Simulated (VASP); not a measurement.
# Ni (Fm-3m) in VASP: further runs, part 2 of 3

VASP 6.6.1. Earlier steps stand in the parts before.

**3. Single point, PBE (volume scaled by 0.96)**

The input, INCAR:

```
SYSTEM = Ni
  PREC = Accurate
  ENCUT = 520
  EDIFF = 1E-6
  ISMEAR = -1
  SIGMA = 0.1
  LREAL = .FALSE.
  LASPH = .TRUE.
  NELM = 100
  ALGO = Normal
  ISIF = 2
  LWAVE = .FALSE.
  LCHARG = .FALSE.
  GGA = PE
  NBANDS = 11
```

The input, KPOINTS:

```
regular mesh
0
G
  25 25 25
  0 0 0
```

The input, POSCAR:

```
Ni
1.0
    0.0000000000      1.7334971716      1.7334971716
    1.7334971716      0.0000000000      1.7334971716
    1.7334971716      1.7334971716      0.0000000000
Ni
1
Direct
    0.0000000000      0.0000000000      0.0000000000
```

Potentials or basis: VASP PAW PBE potentials, release 64 (Ni).

On the command line:

```console
> cat potpaw_PBE.64/Ni/POTCAR > POTCAR
> mpirun -np 1 vasp_std > vasp.out
```

OUTCAR:

```text
SYSTEM = Ni
   PREC = Accurate
   ENCUT = 520
   EDIFF = 1E-6
   ISMEAR = -1
   LREAL = .FALSE.
   LASPH = .TRUE.
   NELM = 100
   ISIF = 2
   GGA = PE

 ion  position               nearest neighbor table
   1  0.000  0.000  0.000-

  LATTYP: Found a face centered cubic cell.
 ALAT       =     3.4669943432

  Lattice vectors:

 A1 = (   0.0000000000,   1.7334971716,   1.7334971716)
 A2 = (   1.7334971716,   0.0000000000,   1.7334971716)
 A3 = (   1.7334971716,   1.7334971716,   0.0000000000)

Analysis of symmetry for initial positions (statically):
=====================================================================
 Subroutine PRICEL returns:
 Original cell was already a primitive cell.

 Routine SETGRP: Setting up the symmetry group for a
 face centered cubic supercell.

 Subroutine GETGRP returns: Found 48 space group operations
 (whereof 48 operations were pure point group operations)
 out of a pool of 48 trial point group operations.

The static configuration has the point symmetry O_h .

Analysis of symmetry for dynamics (positions and initial velocities):
=====================================================================
 Subroutine PRICEL returns:
 Original cell was already a primitive cell.

 Routine SETGRP: Setting up the symmetry group for a
 face centered cubic supercell.

 Subroutine GETGRP returns: Found 48 space group operations
 (whereof 48 operations were pure point group operations)
 out of a pool of 48 trial point group operations.

The dynamic configuration has the point symmetry O_h .

 Subroutine INISYM returns: Found 48 space group operations
 (whereof 48 operations are pure point group operations),
 and found     1 'primitive' translations

----------------------------------------------------------------------------------------

                                     Primitive cell

  volume of cell :      10.4184

  direct lattice vectors                    reciprocal lattice vectors
     0.000000000  1.733497172  1.733497172    -0.288434275  0.288434275  0.288434275
     1.733497172  0.000000000  1.733497172     0.288434275 -0.288434275  0.288434275
     1.733497172  1.733497172  0.000000000     0.288434275  0.288434275 -0.288434275

  length of vectors
     2.451535210  2.451535210  2.451535210     0.499582819  0.499582819  0.499582819

  position of ions in fractional coordinates (direct lattice)
     0.000000000  0.000000000  0.000000000

  ion indices of the primitive-cell ions
   primitive index   ion index
                 1           1

----------------------------------------------------------------------------------------

 KPOINTS: regular mesh

Automatic generation of k-mesh.
 Grid dimensions read from file:
 generate k-points for:   25   25   25

 Generating k-lattice:

  Cartesian coordinates                     Fractional coordinates (reciprocal lattice)
    -0.011537371  0.011537371  0.011537371     0.040000000  0.000000000  0.000000000
     0.011537371 -0.011537371  0.011537371     0.000000000  0.040000000  0.000000000
     0.011537371  0.011537371 -0.011537371     0.000000000  0.000000000  0.040000000

  Length of vectors
     0.019983313  0.019983313  0.019983313

  Shift w.r.t. Gamma in fractional coordinates (k-lattice)
     0.000000000  0.000000000  0.000000000

 Subroutine IBZKPT returns following result:
 ===========================================

 Found    455 irreducible k-points:

 Following reciprocal coordinates:
            Coordinates               Weight
  0.000000  0.000000  0.000000      1.000000
  0.040000  0.000000  0.000000      8.000000
  0.080000  0.000000  0.000000      8.000000
  0.120000  0.000000  0.000000      8.000000
  0.160000  0.000000  0.000000      8.000000
  0.200000  0.000000  0.000000      8.000000
[... 16 lines left out ...]
  0.400000  0.040000  0.000000     24.000000
  0.440000  0.040000  0.000000     24.000000
 [... further k-points ...]
   k-points           NKPTS =    455   k-points in BZ     NKDIM =    455   number of bands    NBANDS=     11
   number of dos      NEDOS =    301   number of ions     NIONS =      1
   total plane-waves  NPLWV =   5832
   dimension x,y,z NGX =    18 NGY =   18 NGZ =   18
   dimension x,y,z NGXF=    36 NGYF=   36 NGZF=   36
   ions per type =               1
   NGX,Y,Z   is equivalent  to a cutoff of  12.21, 12.21, 12.21 a.u.
   NGXF,Y,Z  is equivalent  to a cutoff of  24.41, 24.41, 24.41 a.u.
 SYSTEM =  Ni
   PREC   = accura    normal or accurate (medium, high low for compatibility)
   ISTART =      0    job   : 0-new  1-cont  2-samecut
   ICHARG =      2    charge: 1-file 2-atom 10-const
   ISPIN  =      1    spin polarized calculation?
   LNONCOLLINEAR =      F non collinear calculations
   LSORBIT =      F    spin-orbit coupling
   LASPH  =      T    aspherical Exc in radial PAW
   ENCUT  =  520.0 eV  38.22 Ry    6.18 a.u.   4.56  4.56  4.56*2*pi/ulx,y,z
   NELM   =    100;   NELMIN=  2; NELMDL= -5     # of ELM steps
   EDIFF  = 0.1E-05   stopping-criterion for ELM
   LREAL  =      F    real-space projection
   EDIFFG = 0.1E-04   stopping-criterion for IOM
   NSW    =      0    number of steps for IOM
   IBRION =     -1    ionic relax: 0-MD 1-quasi-New 2-CG
   NFREE  =      0    steps in history (QN), initial steepest desc. (CG)
   ISIF   =      2    stress and relaxation
   ISYM   =      2    0-nonsym 1-usesym 2-fastsym
   POTIM  = 0.5000    time-step for ionic-motion
   TEBEG  =    0.0;   TEEND  =   0.0 temperature during run
   PSTRESS=    0.0 pullay stress
   NELECT =      10.0000    total number of electrons
   NUPDOWN=      -1.0000    fix difference up-down
   EMIN   =  10.00;   EMAX   =-10.00  energy-range for DOS
   EFERMI =   0.00;   METHOD = LEGACY
   ISMEAR =    -1;   SIGMA  =   0.10  broadening in eV -4-tet -1-fermi 0-gaus
   EFERMI_NEDOS =   21; number of points for ismear=-14 and -15
   IALGO  =     38    algorithm
   IMIX   =      4    mixing-type and parameters
     AMIX     =   0.40;   BMIX     =  1.00
     AMIX_MAG =   1.60;   BMIX_MAG =  1.00
  volume/ion in A,a.u.               =      10.42        70.31
  Fermi-wavevector in a.u.,A,eV,Ry     =   1.614885  3.051691 35.482017  2.607855
  Thomas-Fermi vector in A             =   2.709722
   LORBIT       =      0    0 simple, 1 ext, 2 COOP (PROOUT), +10 PAW based schemes
   GGA     = PE    functional components
   LHFCALC =     F    Hartree Fock is set to
   AEXX    =    0.0000 exact exchange contribution
   IVDW    =     0    specifies the selected vdW correction
   LEPSILON=     F    determine dielectric tensor
   LRPA    =     F    only Hartree local field effects (RPA)
 non-spin polarized calculation
  energy-cutoff  :      520.00
  volume of cell :       10.42
 maximum number of plane-waves:       295
   NGX =  9   NGY =  9   NGZ =  9

 number of electron      10.0000000 magnetization

 number of electron       9.9999995 magnetization

 Free energy of the ion-electron system (eV)
  ---------------------------------------------------
  ext. energy  EPLUGINS =         0.00000000
  ---------------------------------------------------
  free energy    TOTEN  =        -5.45372122 eV

  energy without entropy =       -5.36883668  energy(sigma->0) =       -5.41127895

 E-fermi :   9.8450     XC(G=0): -13.5122

 val. band max:        9.8428029323   @ k =   0.4000   0.0800   0.0400
 cond. band min:       9.8457744279   @ k =  -0.4400   0.3600   0.0800
 fundamental gap:      0.0029714956
 Fermi energy:         9.8450079452

 k-point     1 :       0.0000    0.0000    0.0000
  band No.  band energies     occupation
      1       0.6717      2.00000
      2       7.8518      2.00000
      3       7.8518      2.00000
      4       7.8518      2.00000
      5       9.0202      1.99948
      6       9.0202      1.99948
      7      34.0183      0.00000
      8      38.2865      0.00000
      9      38.2865      0.00000
     10      38.2865      0.00000
     11      41.4493      0.00000

 k-point     2 :       0.0400    0.0000    0.0000
  band No.  band energies     occupation
      1       0.7366      2.00000
      2       7.8330      2.00000
      3       7.8673      2.00000
      4       7.8673      2.00000
      5       9.0132      1.99951
      6       9.0132      1.99951
      7      33.8693      0.00000
      8      37.2766      0.00000
      9      38.1376      0.00000
     10      38.1376      0.00000
     11      41.6689      0.00000
[... 295 lines left out ...]
 k-point    24 :       0.4400    0.0400    0.0000
  band No.  band energies     occupation
      1       5.0748      2.00000
      2       7.7985      2.00000
      3       7.8642      2.00000
      4       8.6820      1.99998
      5       9.7652      1.37914
      6       9.9397      0.55887
      7      17.4427      0.00000
      8      32.4177      0.00000
      9      34.5099      0.00000
     10      35.5398      0.00000
     11      38.8634      0.00000

 [... further k-points ...]
[... 5 lines left out ...]
  --------------------------------------------------------------------------------------
  -------------------------------------------------------------------------------------
  Total        0.5860304      0.5860304      0.5860304      0.0000000      0.0000000     -0.0000000
  in kB       90.1220983     90.1220983     90.1220983      0.0000000      0.0000000     -0.0000000
  external PRESSURE =      90.1220983 kB  Pullay stress =       0.0000000 kB

 VOLUME and BASIS-vectors are now :
 -----------------------------------------------------------------------------
  energy-cutoff  :      520.00
  volume of cell :       10.42
      direct lattice vectors                 reciprocal lattice vectors
     0.000000000  1.733497172  1.733497172    -0.288434275  0.288434275  0.288434275
     1.733497172  0.000000000  1.733497172     0.288434275 -0.288434275  0.288434275
     1.733497172  1.733497172  0.000000000     0.288434275  0.288434275 -0.288434275

 POSITION                                       TOTAL-FORCE (eV/Angst)
 -----------------------------------------------------------------------------------
      0.00000      0.00000      0.00000         0.000000      0.000000      0.000000
 -----------------------------------------------------------------------------------
    total drift:                                0.000000     -0.000000     -0.000000

  FREE ENERGIE OF THE ION-ELECTRON SYSTEM (eV)
  ---------------------------------------------------
  free  energy   TOTEN  =        -5.4537212170 eV

  energy  without entropy=       -5.3688366803  energy(sigma->0) =       -5.41127895
```

Run time: 17 s. Hardware: 1 thread of Intel Xeon 6975P-C (Granite Rapids), shared host; peak memory 0.16 GiB.

Results:

```yaml
Free_energy: -5.4537 eV
Pressure: 9.0 GPa
Band_gap_on_the_k_mesh: zero (band 5 reaches 10.00 eV, above the bottom of band 6 at 8.97 eV)
```

Caveat: the run has no spin polarisation. Spin polarisation is off, so any magnetic state and its effect on volume and gap are missing.

(Part 2 of 3 ends here.)
